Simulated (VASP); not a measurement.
Runs of VASP 6.6.1 on MgSe. The structure is that of space group F-43m (No. 216), or close to it. The cells are those of the table. 

| cell | smearing | gap on the mesh (eV) | pressure (GPa) |
| --- | --- | --- | --- |
| a = 4.220, b = 4.220, c = 4.159 Å, angles 60.5, 60.5, 60.3°, 2 atoms | gaussian 0.01 eV | 2.40 | -0.5 |
| a = 4.220, b = 4.220, c = 4.159 Å, angles 60.5, 60.5, 60.3°, 2 atoms | gaussian 0.02 eV | 2.40 | -0.5 |
| a = 4.223, b = 4.223, c = 4.173 Å, angles 60.4, 60.4, 60.3°, 2 atoms | gaussian 0.02 eV | 2.40 | -0.7 |
| a = 4.222, b = 4.222, c = 4.167 Å, angles 60.4, 60.4, 60.3°, 2 atoms | gaussian 0.02 eV | 2.40 | (a) |

Alike in all rows: task single point; level PBEsol; potentials or basis VASP PAW PBE potentials, release 64 (Mg, Se); no spin polarisation; k mesh 6 × 6 × 6; cutoff (eV) 600.

Q: Estimate the missing entries.

A: (a) -0.6.

Caveats: the PAW data sets were made with another functional, which shifts forces and pressure a little.

A k mesh can miss the band edges, and the runs leave out spin-orbit coupling on Se.

Run times: 4 timed runs behind this (PBEsol single point; inputs of 2 atoms) took 34 to 36 s of wall time each, on one MPI rank of AMD EPYC 7R43 (Zen 3). Launch command: `mpirun -np 1 vasp_std > vasp.out`. The hosts were shared, so the times are rough.
